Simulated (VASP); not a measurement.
# Ni (P6_3/mmc) in VASP: notebook, part 2 of 2

VASP 6.6.1. The steps go on from the part before.

**3. Relaxation of cell and atoms, LDA**

This run uses another cell than the first one, of 10.94 Å³/atom.

The input, INCAR:

```
SYSTEM = Ni
PREC = Accurate ; ENCUT = 540
EDIFF = 1E-7 ; ISMEAR = -1
SIGMA = 0.1 ; LREAL = .FALSE.
LASPH = .TRUE. ; NELM = 300
ALGO = All ; ISIF = 3
LWAVE = .FALSE. ; LCHARG = .FALSE.
IBRION = 2 ; NSW = 80
EDIFFG = -0.01 ; GGA_COMPAT = .FALSE.
NELMIN = 4 ; ISEARCH = 1
KPAR = 4
```

The input, KPOINTS:

```
regular mesh
0
G
  14 14 4
  0 0 0
```

The input, POSCAR:

```
Ni
1.0
    2.4917559660      0.0000000000      0.0000000000
   -1.2458779830      2.1579239666      0.0000000000
    0.0000000000      0.0000000000      8.1380749850
Ni
4
Direct
    0.0000000000      0.0000000000      0.0000000000
    0.0000000000      0.0000000000      0.5000000000
    0.3333333333      0.6666666667      0.2500000000
    0.6666666667      0.3333333333      0.7500000000
```

Potentials or basis: VASP PAW LDA potentials, release 64 (Ni).

Run with:

```
$ cat potpaw_LDA.64/Ni/POTCAR > POTCAR
$ mpirun -np 4 vasp_std > vasp.out
```

OUTCAR:

```text
SYSTEM = Ni
   PREC = Accurate
   ENCUT = 540
   EDIFF = 1E-7
   ISMEAR = -1
   LREAL = .FALSE.
   LASPH = .TRUE.
   NELM = 300
   ISIF = 3
   IBRION = 2
   NSW = 80
   EDIFFG = -0.01
   NELMIN = 4

 ion  position               nearest neighbor table
   1  0.000  0.000  0.000-   3 2.49   4 2.49   4 2.49   3 2.49   4 2.49   3 2.49
   2  0.000  0.000  0.500-   3 2.49   4 2.49   4 2.49   3 2.49   4 2.49   3 2.49
   3  0.333  0.667  0.250-   1 2.49   2 2.49   1 2.49   2 2.49   1 2.49   2 2.49
   4  0.667  0.333  0.750-   1 2.49   2 2.49   1 2.49   2 2.49   1 2.49   2 2.49

  LATTYP: Found a hexagonal cell.
 ALAT       =     2.4917559660
 C/A-ratio  =     3.2660000000

  Lattice vectors:

 A1 = (   2.4917559660,   0.0000000000,   0.0000000000)
 A2 = (  -1.2458779830,   2.1579239666,   0.0000000000)
 A3 = (   0.0000000000,   0.0000000000,   8.1380749850)

Analysis of symmetry for initial positions (statically):
=====================================================================
 Subroutine PRICEL returns:
 Original cell was already a primitive cell.

 Routine SETGRP: Setting up the symmetry group for a
 hexagonal supercell.

 Subroutine GETGRP returns: Found 24 space group operations
 (whereof 12 operations were pure point group operations)
 out of a pool of 24 trial point group operations.

The static configuration has the point symmetry D_3d.
 The point group associated with its full space group is D_6h.

Analysis of symmetry for dynamics (positions and initial velocities):
=====================================================================
 Subroutine PRICEL returns:
 Original cell was already a primitive cell.

 Routine SETGRP: Setting up the symmetry group for a
 hexagonal supercell.

 Subroutine GETGRP returns: Found 24 space group operations
 (whereof 12 operations were pure point group operations)
 out of a pool of 24 trial point group operations.

The dynamic configuration has the point symmetry D_3d.
 The point group associated with its full space group is D_6h.

 Subroutine INISYM returns: Found 24 space group operations
 (whereof 12 operations are pure point group operations),
 and found     1 'primitive' translations

----------------------------------------------------------------------------------------

                                     Primitive cell

  volume of cell :      43.7586

  direct lattice vectors                    reciprocal lattice vectors
     2.491755966  0.000000000  0.000000000     0.401323410  0.231704179  0.000000000
    -1.245877983  2.157923967  0.000000000     0.000000000  0.463408357  0.000000000
     0.000000000  0.000000000  8.138074985     0.000000000  0.000000000  0.122879182

  length of vectors
     2.491755966  2.491755966  8.138074985     0.463408357  0.463408357  0.122879182

  position of ions in fractional coordinates (direct lattice)
     0.000000000  0.000000000  0.000000000
     0.000000000  0.000000000  0.500000000
     0.333333333  0.666666667  0.250000000
     0.666666667  0.333333333  0.750000000

  ion indices of the primitive-cell ions
   primitive index   ion index
                 1           1
                 2           2
                 3           3
                 4           4

----------------------------------------------------------------------------------------

 KPOINTS: regular mesh

Automatic generation of k-mesh.
 Grid dimensions read from file:
 generate k-points for:   14   14    4

 Generating k-lattice:

  Cartesian coordinates                     Fractional coordinates (reciprocal lattice)
     0.028665958  0.016550298  0.000000000     0.071428571 -0.000000000  0.000000000
     0.000000000  0.033100597  0.000000000     0.000000000  0.071428571  0.000000000
     0.000000000  0.000000000  0.030719796     0.000000000  0.000000000  0.250000000

  Length of vectors
     0.033100597  0.033100597  0.030719796

  Shift w.r.t. Gamma in fractional coordinates (k-lattice)
     0.000000000  0.000000000  0.000000000

 Subroutine IBZKPT returns following result:
[... 26 lines left out ...]
   ISTART =      0    job   : 0-new  1-cont  2-samecut
   ICHARG =      2    charge: 1-file 2-atom 10-const
   ISPIN  =      1    spin polarized calculation?
   LNONCOLLINEAR =      F non collinear calculations
   LSORBIT =      F    spin-orbit coupling
   LASPH  =      T    aspherical Exc in radial PAW
   ENCUT  =  540.0 eV  39.69 Ry    6.30 a.u.   4.72  4.72 15.42*2*pi/ulx,y,z
   NELM   =    300;   NELMIN=  4; NELMDL= -5     # of ELM steps
   EDIFF  = 0.1E-06   stopping-criterion for ELM
   LREAL  =      F    real-space projection
   EDIFFG = -.1E-01   stopping-criterion for IOM
   NSW    =     80    number of steps for IOM
   IBRION =      2    ionic relax: 0-MD 1-quasi-New 2-CG
   NFREE  =      1    steps in history (QN), initial steepest desc. (CG)
   ISIF   =      3    stress and relaxation
   ISYM   =      2    0-nonsym 1-usesym 2-fastsym
   POTIM  = 0.5000    time-step for ionic-motion
   TEBEG  =    0.0;   TEEND  =   0.0 temperature during run
   PSTRESS=    0.0 pullay stress
   NELECT =      40.0000    total number of electrons
   NUPDOWN=      -1.0000    fix difference up-down
   EMIN   =  10.00;   EMAX   =-10.00  energy-range for DOS
   EFERMI =   0.00;   METHOD = LEGACY
   ISMEAR =    -1;   SIGMA  =   0.10  broadening in eV -4-tet -1-fermi 0-gaus
   EFERMI_NEDOS =   21; number of points for ismear=-14 and -15
   IALGO  =     58    algorithm
   IMIX   =      4    mixing-type and parameters
     AMIX     =   0.40;   BMIX     =  1.00
     AMIX_MAG =   1.60;   BMIX_MAG =  1.00
  volume/ion in A,a.u.               =      10.94        73.82
  Fermi-wavevector in a.u.,A,eV,Ry     =   1.588816  3.002428 34.345698  2.524338
  Thomas-Fermi vector in A             =   2.687762
   LORBIT       =      0    0 simple, 1 ext, 2 COOP (PROOUT), +10 PAW based schemes
   GGA     = CA    functional components
   LHFCALC =     F    Hartree Fock is set to
   AEXX    =    0.0000 exact exchange contribution
   IVDW    =     0    specifies the selected vdW correction
   LEPSILON=     F    determine dielectric tensor
   LRPA    =     F    only Hartree local field effects (RPA)
 conjugate gradient relaxation of ions
 non-spin polarized calculation
  energy-cutoff  :      540.00
  volume of cell :       43.76
 maximum number of plane-waves:      1267
 NGX is ok and might be reduce to    20

--------------------------------------- Ionic step        1  -------------------------------------------

 number of electron      40.0000017 magnetization

 Free energy of the ion-electron system (eV)
  ---------------------------------------------------
  ext. energy  EPLUGINS =         0.00000000
  ---------------------------------------------------
  free energy    TOTEN  =       -26.09654285 eV

  energy without entropy =      -25.73310786  energy(sigma->0) =      -25.91482535

 E-fermi :   8.8269     XC(G=0): -13.5783

 val. band max:        8.8268951315   @ k =   0.2143   0.2143   0.0000
 cond. band min:       8.8295220950   @ k =   0.4286   0.0714   0.5000
 fundamental gap:      0.0026269635
 Fermi energy:         8.8269013870

 k-point     1 :       0.0000    0.0000    0.0000
  band No.  band energies     occupation
      1       0.0220      2.00000
      2       2.2577      2.00000
      3       2.2581      2.00000
      4       4.3951      2.00000
      5       6.5769      2.00000
      6       6.6059      2.00000
[... 788 lines left out ...]
  energy  without entropy=      -25.9797463098  energy(sigma->0) =      -26.14994770

--------------------------------------- Ionic step        5  -------------------------------------------

 number of electron      39.9999980 magnetization

 Free energy of the ion-electron system (eV)
  ---------------------------------------------------
  ext. energy  EPLUGINS =         0.00000000
  ---------------------------------------------------
  free energy    TOTEN  =       -26.32023960 eV

  energy without entropy =      -25.97989966  energy(sigma->0) =      -26.15006963

 E-fermi :  10.1460     XC(G=0): -14.1075

 val. band max:       10.1456431455   @ k =   0.5000  -0.0000   0.0000
 cond. band min:      10.1462558960   @ k =   0.2857   0.1429   0.0000
 fundamental gap:      0.0006127505
 Fermi energy:        10.1459943236

 k-point     1 :       0.0000    0.0000    0.0000
  band No.  band energies     occupation
      1       0.7064      2.00000
      2       3.0634      2.00000
      3       3.0638      2.00000
      4       5.1869      2.00000
      5       7.5780      2.00000
      6       7.6108      2.00000
[... 670 lines left out ...]
  FREE ENERGIE OF THE ION-ELECTRON SYSTEM (eV)
  ---------------------------------------------------
  free  energy   TOTEN  =       -26.3202395995 eV

  energy  without entropy=      -25.9798961603  energy(sigma->0) =      -26.15006788

 reached required accuracy - stopping structural energy minimisation
```

CONTCAR:

```text
Ni
   1.00000000000000
     2.4176100191306737    0.0000000000000000    0.0000000000000000
    -1.2088050095653369    2.0937116930223914   -0.0000000000000000
     0.0000000000000000    0.0000000000000000    7.9167118004522621
  Ni
     4
Direct
     0.0000000000000000    0.0000000000000000    0.0000000000000000
     0.0000000000000000    0.0000000000000000    0.5000000000000000
     0.3333333332999970    0.6666666667000030    0.2500000000000000
     0.6666666667000030    0.3333333332999970    0.7500000000000000

  0.00000000E+00  0.00000000E+00  0.00000000E+00
  0.00000000E+00  0.00000000E+00  0.00000000E+00
  0.00000000E+00  0.00000000E+00  0.00000000E+00
  0.00000000E+00  0.00000000E+00  0.00000000E+00
```

It took 58 s on 4 MPI ranks of Intel Xeon 6975P-C (Granite Rapids), shared host; peak memory 0.25 GiB.

Results:

- Free energy: -26.3202 eV
- Relaxed volume: 10.02 Å³/atom
- Relaxed cell: a = 2.418 Å, b = 2.418 Å, c = 7.917 Å, α = 90.00°, β = 90.00°, γ = 120.00°
- Space group after relaxing (to 0.1 Å): P6_3/mmc (No. 194)
- Energy gained by relaxing: 55.9 meV/atom
- Ionic steps: 5
- Pressure after relaxing: 0.0 GPa

Stress tensor (GPa, compression positive):
```
-0.02  0.00  0.00
 0.00 -0.02  0.00
 0.00  0.00  0.11
```

Step by step:
```
step  energy change (eV)  largest force (eV/Å)  pressure (GPa)  volume (Å³)
   1              0.0000                0.0000          -17.84        43.76
   2              0.0804                0.0000           29.78        36.49
   3             -0.2235                0.0000           -0.41        40.14
   4             -0.2236                0.0000            0.02        40.07
   5             -0.2237                0.0000            0.02        40.07
```

Final structure:
```yaml
crystal:
  lattice:
    - [2.41761, 0.00000, 0.00000]
    - [-1.20881, 2.09371, 0.00000]
    - [0.00000, 0.00000, 7.91671]
  atoms:
    - { symbol: Ni, position: [0.00000, 0.00000, 0.00000] }
    - { symbol: Ni, position: [0.00000, 0.00000, 0.50000] }
    - { symbol: Ni, position: [0.33333, 0.66667, 0.25000] }
    - { symbol: Ni, position: [0.66667, 0.33333, 0.75000] }
```

Caveat: the highest band is partly filled, so the run has too few bands; the run has no spin polarisation. Spin polarisation is off, so any magnetic state and its effect on volume and gap are missing.

**4. Single point, LDA, collinear spin, ferromagnetic start (10.44 Å³/atom)**

This run uses another cell than the first one, of 10.44 Å³/atom.

The input, INCAR:

```
SYSTEM = Ni
ALGO = Normal
EDIFF = 1E-6
ENCUT = 520
GGA = CA
ISIF = 2
ISMEAR = -1
ISPIN = 2
LASPH = .TRUE.
LCHARG = .TRUE.
LELF = .TRUE.
LMAXMIX = 4
LORBIT = 11
LREAL = .FALSE.
LVHAR = .TRUE.
LWAVE = .FALSE.
MAGMOM = 0.616 0.616 0.63 0.63
NBANDS = 32
NELM = 150
PREC = Accurate
SIGMA = 0.05
```

The input, KPOINTS:

```
k-points
0
G
  17 17 5
  0 0 0
```

The input, POSCAR:

```
Ni
1.0
    2.4501057510      0.0000000000      0.0000000000
   -1.2250528755      2.1218538223      0.0000000000
    0.0000000000      0.0000000000      8.0329534163
Ni
4
Direct
    1.0000000000      1.0000000000      0.0000000000
    1.0000000000      1.0000000000      0.5000000000
    0.3333333333      0.6666666667      0.2500000000
    0.6666666667      0.3333333333      0.7500000000
```

Run with:

```
$ cat potpaw_LDA.64/Ni/POTCAR > POTCAR
$ mpirun -np 1 vasp_std > vasp.out
```

It took 7 min on 1 thread of AMD EPYC (Zen 3), shared host; peak memory 0.24 GiB.

Results (log left out):

```yaml
Free_energy: -26.2510 eV
Pressure: -8.9 GPa
Net_moment: 2.35 μB per cell
Site_moments: Ni +0.58, +0.59 (each value once) μB
Valence_electrons_inside_the_program's_atomic_spheres: Ni 9.40
```

Stress tensor (GPa, compression positive):
```
-8.79  0.00  0.00
 0.00 -8.79  0.00
 0.00  0.00 -9.12
```

Levels at points of the mesh, in eV from the Fermi level:
Spin up:
```
           k point  band 18  band 19  band 20  band 21  band 22  band 23  band 24  band 25
(0.00, 0.00, 0.00)    -1.15    -1.15    -0.90    -0.90    -0.54    -0.54    -0.38     5.96
```
Spin down:
```csv
k point,band 16,band 17,band 18,band 19,band 20,band 21
"(0.00, 0.00, 0.00)",-0.89,-0.89,-0.56,-0.56,-0.35,-0.31
```

Caveat: the cell stands under tension.

**5. Single point, LDA, collinear spin, ferromagnetic start (10.84 Å³/atom)**

This run uses another cell than the first one, of 10.84 Å³/atom.

The input, INCAR:

```
  PREC = Accurate
  ENCUT = 520
  EDIFF = 1E-6
  ISMEAR = -1
  SIGMA = 0.05
  LREAL = F
  LASPH = T
  NELM = 150
  ALGO = Normal
  ISIF = 2
  LWAVE = F
  LCHARG = T
  ISPIN = 2
  MAGMOM = 0.616 0.616 0.63 0.63
  LORBIT = 11
  LMAXMIX = 4
  GGA = CA
  LELF = T
  LVHAR = T
  NBANDS = 32
```

The input, KPOINTS:

```
regular mesh
0
Gamma
  17 17 5
```

The input, POSCAR:

```
Ni
1.0
    2.4811230406      0.0000000000      0.0000000000
   -1.2405615203      2.1487155831      0.0000000000
    0.0000000000      0.0000000000      8.1346471666
Ni
4
Direct
    1.0000000000      1.0000000000      0.0000000000
    1.0000000000      1.0000000000      0.5000000000
    0.3333333333      0.6666666667      0.2500000000
    0.6666666667      0.3333333333      0.7500000000
```

Run with:

```
$ cat potpaw_LDA.64/Ni/POTCAR > POTCAR
$ mpirun -np 1 vasp_std > vasp.out
```

Run time: 6.6 min. Hardware: 1 thread of AMD EPYC (Zen 3), shared host; peak memory 0.25 GiB.

The run converged. Its results:

| Quantity | Value |
| --- | --- |
| Free energy | -26.1253 eV |
| Pressure | -15.9 GPa |
| Net moment | 2.40 μB per cell |
| Site moments | Ni +0.60, +0.61 (each value once) μB |
| Valence electrons inside the program's atomic spheres | Ni 9.33 |

Stress tensor (GPa, compression positive):
```
-15.83   0.00   0.00
  0.00 -15.83   0.00
  0.00   0.00 -16.16
```

Levels at points of the mesh, in eV from the Fermi level:
Spin up:
| k point | band 19 | band 20 | band 21 | band 22 | band 23 | band 24 |
| --- | --- | --- | --- | --- | --- | --- |
| (0.00, 0.00, 0.00) | -1.12 | -0.90 | -0.90 | -0.55 | -0.55 | -0.31 |
Spin down:
```csv
k point,band 16,band 17,band 18,band 19,band 20,band 21
"(0.00, 0.00, 0.00)",-0.83,-0.83,-0.52,-0.52,-0.29,-0.29
```

Caveat: the cell stands under tension.

**6. Single point, LDA, collinear spin, ferromagnetic start (9.64 Å³/atom)**

This run uses another cell than the first one, of 9.64 Å³/atom.

The input, INCAR:

```
SYSTEM = Ni
PREC = Accurate
ENCUT = 520
EDIFF = 1E-6
ISMEAR = -1
SIGMA = 0.05
LREAL = .False.
LASPH = .True.
NELM = 150
ALGO = Normal
ISIF = 2
LWAVE = .False.
LCHARG = .True.
ISPIN = 2
MAGMOM = 0.616 0.616 0.63 0.63
LORBIT = 11
LMAXMIX = 4
LELF = .True.
LVHAR = .True.
NBANDS = 32
```

The input, KPOINTS:

```
Automatic mesh
0
Gamma
  17 17 5
  0 0 0
```

The input, POSCAR:

```
Ni
1.0
    2.3855990928      0.0000000000      0.0000000000
   -1.1927995464      2.0659894176      0.0000000000
    0.0000000000      0.0000000000      7.8214609204
Ni
4
Direct
    1.0000000000      1.0000000000      0.0000000000
    1.0000000000      1.0000000000      0.5000000000
    0.3333333333      0.6666666667      0.2500000000
    0.6666666667      0.3333333333      0.7500000000
```

Potentials or basis: VASP PAW LDA potentials, release 64 (Ni).

Run with:

```
$ cat potpaw_LDA.64/Ni/POTCAR > POTCAR
$ mpirun -np 1 vasp_std > vasp.out
```

It took 1.8 min on 1 thread of Intel Xeon 6975P-C (Granite Rapids), shared host; peak memory 0.26 GiB.

It converged, with:

| Item | Value |
| --- | --- |
| Free energy | -26.2424 eV |
| Pressure | 11.3 GPa |
| Net moment | 2.22 μB per cell |
| Site moments | Ni +0.55, +0.56 (each value once) μB |
| Valence electrons inside the program's atomic spheres | Ni 9.56 |

Stress tensor (GPa, compression positive):
```
11.32  0.00  0.00
 0.00 11.32  0.00
 0.00  0.00 11.13
```

Levels at points of the mesh, in eV from the Fermi level:
Spin up:
```tsv
k point	band 18	band 19	band 20	band 21	band 22	band 23	band 24	band 25
(0.00, 0.00, 0.00)	-1.20	-1.20	-0.92	-0.92	-0.53	-0.51	-0.51	6.60
```
Spin down:
```
           k point  band 17  band 18  band 19  band 20  band 21  band 22
(0.00, 0.00, 0.00)    -1.01    -0.64    -0.64    -0.49    -0.36    -0.36
```

Caveat: the cell stands under pressure.

**7. Single point, LDA, collinear spin, ferromagnetic start (10.04 Å³/atom)**

The input, INCAR:

```
  PREC = Accurate
  ENCUT = 520
  EDIFF = 1E-6
  ISMEAR = -1
  SIGMA = 0.05
  LREAL = F
  LASPH = T
  NELM = 150
  ALGO = Normal
  ISIF = 2
  LWAVE = F
  LCHARG = T
  ISPIN = 2
  MAGMOM = 0.616 0.616 0.63 0.63
  LORBIT = 11
  LMAXMIX = 4
  GGA = CA
  LELF = T
  LVHAR = T
  NBANDS = 32
```

The input, KPOINTS:

```
regular mesh
0
Gamma
  17 17 5
```

The input, POSCAR:

```
Ni
1.0
    2.4182825938      0.0000000000      0.0000000000
   -1.2091412969      2.0942941597      0.0000000000
    0.0000000000      0.0000000000      7.9286175364
Ni
4
Direct
    1.0000000000      1.0000000000      0.0000000000
    1.0000000000      1.0000000000      0.5000000000
    0.3333333333      0.6666666667      0.2500000000
    0.6666666667      0.3333333333      0.7500000000
```

Run with:

```
$ cat potpaw_LDA.64/Ni/POTCAR > POTCAR
$ mpirun -np 1 vasp_std > vasp.out
```

Run time: 1.9 min. Hardware: 1 thread of Intel Xeon 6975P-C (Granite Rapids), shared host; peak memory 0.27 GiB.

Results (log left out):

| Quantity | Value |
| --- | --- |
| Free energy | -26.2971 eV |
| Pressure | 0.0 GPa |
| Net moment | 2.29 μB per cell |
| Site moments | Ni +0.56, +0.58 (each value once) μB |
| Valence electrons inside the program's atomic spheres | Ni 9.47 |

Stress tensor (GPa, compression positive):
```
 0.11  0.00  0.00
 0.00  0.11  0.00
 0.00  0.00 -0.17
```

Levels at points of the mesh, in eV from the Fermi level:
Spin up:
```tsv
k point	band 18	band 19	band 20	band 21	band 22	band 23	band 24	band 25
(0.00, 0.00, 0.00)	-1.17	-1.17	-0.91	-0.91	-0.53	-0.53	-0.45	6.27
```
Spin down:
| k point | band 14 | band 15 | band 16 | band 17 | band 18 | band 19 | band 20 | band 21 | band 22 | band 23 |
| --- | --- | --- | --- | --- | --- | --- | --- | --- | --- | --- |
| (0.00, 0.00, 0.00) | -1.68 | -1.68 | -0.95 | -0.95 | -0.60 | -0.60 | -0.42 | -0.33 | -0.33 | 0.09 |

**8. The runs side by side**

```csv
task,spin,cell,k mesh,cutoff (eV),smearing,second try,gap on the mesh (eV),pressure (GPa),moment (μB)
single point,"collinear, ferromagnetic start","a = 2.418, b = 2.418, c = 7.929 Å, angles 90.0, 90.0, 120.0°, 4 atoms",20 × 20 × 6,520,fermi-dirac 0.05 eV,-,none,0.0,2.32
relaxation of cell and atoms,off,"relaxed from a = 2.492, b = 2.492, c = 8.138 Å, angles 90.0, 90.0, 120.0°, 4 atoms",14 × 14 × 4,540,fermi-dirac 0.1 eV,crashed,-,0.0,-
single point,"collinear, ferromagnetic start","a = 2.450, b = 2.450, c = 8.033 Å, angles 90.0, 90.0, 120.0°, 4 atoms",17 × 17 × 5,520,fermi-dirac 0.05 eV,-,none,-8.9,2.35
single point,"collinear, ferromagnetic start","a = 2.481, b = 2.481, c = 8.135 Å, angles 90.0, 90.0, 120.0°, 4 atoms",17 × 17 × 5,520,fermi-dirac 0.05 eV,-,none,-15.9,2.40
single point,"collinear, ferromagnetic start","a = 2.386, b = 2.386, c = 7.821 Å, angles 90.0, 90.0, 120.0°, 4 atoms",17 × 17 × 5,520,fermi-dirac 0.05 eV,-,none,11.3,2.22
single point,"collinear, ferromagnetic start","a = 2.418, b = 2.418, c = 7.929 Å, angles 90.0, 90.0, 120.0°, 4 atoms",17 × 17 × 5,520,fermi-dirac 0.05 eV,-,none,0.0,2.29
```

Alike in all rows: level LDA; potentials or basis VASP PAW LDA potentials, release 64 (Ni).

Caveats: the cell stands under tension (at least some runs); the highest band is partly filled, so the run has too few bands (at least some runs); the cell stands under pressure (at least some runs).

Total energies depend on the potentials used, so only differences within one code and one set of settings carry meaning.
